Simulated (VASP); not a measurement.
Al:

```
Al
1.0
     1.44842   -2.31375    0.00000
     1.44842    2.31375    0.00000
     0.00000    0.00000    2.80515
Al
1
Direct
  0.00000 0.00000 0.50000
```

* Program: VASP 6.6.1
* Task: relaxation of cell and atoms
* Functional: PBE
* Potentials or basis: VASP PAW PBE potentials, release 64 (Al)
* Cutoff: 600 eV
* k mesh: 22 × 22 × 20
* Occupations: gaussian, width 0.1 eV
* Spin: no spin polarisation

At the start: pressure 0.2 GPa; volume 18.80 Å³/atom.

Task: How do energy, volume and symmetry change on relaxing?

Result: Over 7 steps the energy falls by 9.8 meV/atom and the volume is 18.77 Å³/atom (-0.2 %); space group Cmmm (No. 65, to 0.1 Å) before, P6/mmm (No. 191, to 0.1 Å).

Step by step:
```csv
step,energy change (eV),largest force (eV/Å),pressure (GPa),volume (Å³)
1,0.0000,0.0000,0.19,18.80
2,-0.0051,0.0000,-0.17,18.86
3,-0.0087,0.0000,-0.51,18.93
4,-0.0074,0.0000,-0.83,19.04
5,-0.0093,0.0000,-0.68,18.97
6,-0.0096,0.0000,0.36,18.67
7,-0.0098,0.0000,0.00,18.77
```

Final structure:
```
CELL_PARAMETERS angstrom
1.38970 -2.40757 0.00000
1.38970 2.40757 0.00000
0.00000 0.00000 2.80516
ATOMIC_POSITIONS crystal
Al 0.00000 0.00000 0.50000
```

Cost: the PBE cell relaxation behind this took 3.2 min of wall time on one MPI rank of Intel Xeon Platinum 8488C (Sapphire Rapids). The command was `mpirun -np 1 vasp_std > vasp.out`. The host was shared with other jobs.
